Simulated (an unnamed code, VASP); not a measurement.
Te: VASP beside the unnamed code

```xyz
4
Lattice="4.6650 0.0000 0.0000 0.0000 9.4040 0.0000 0.0000 0.0000 3.1073" Properties=species:S:1:pos:R:3 pbc="T T T"
Te    3.7750    1.1367    0.0027
Te    3.2225    5.8387    3.1046
Te    0.8900    8.2673    0.0027
Te    1.4425    3.5653    3.1046
```

Alike in both runs: functional r2SCAN; k mesh 8 × 6 × 16; occupations gaussian, width 0.1 eV; no spin polarisation.

The unnamed code relaxed the structure, and its values are those at the end. VASP's run is a single point on that final structure, the one shown.

|  | VASP | unnamed code |
| --- | --- | --- |
| version | VASP 6.6.1 | unnamed code |
| potentials or method | VASP PAW PBE potentials, release 64 (Te) | scalar-relativistic, plane waves, PAW |
| plane-wave cutoff (eV) | 550 | 500 |
| valence electrons in the cell | 24 | 64 |

The unnamed code gave:

* gap on the k mesh at the Fermi level (eV): none
* pressure (GPa): 0.0
* rms of the force components (eV/Å): 0.001

Q: Estimate VASP's values.

A: gap on the k mesh at the Fermi level (eV): none; pressure (GPa): 0.0; rms of the force components (eV/Å): 0.008.

VASP's potentials were made for PBE, not for r2SCAN. A gap of «none» marks a metal or a gap that the smearing closes. With one functional, cell and mesh, what is left measures potentials, basis and numerics. VASP's potentials hold 24 valence electrons a cell and the unnamed code's 64, so a difference there can come from the potentials and not from the codes.

Spin-orbit coupling is off throughout.
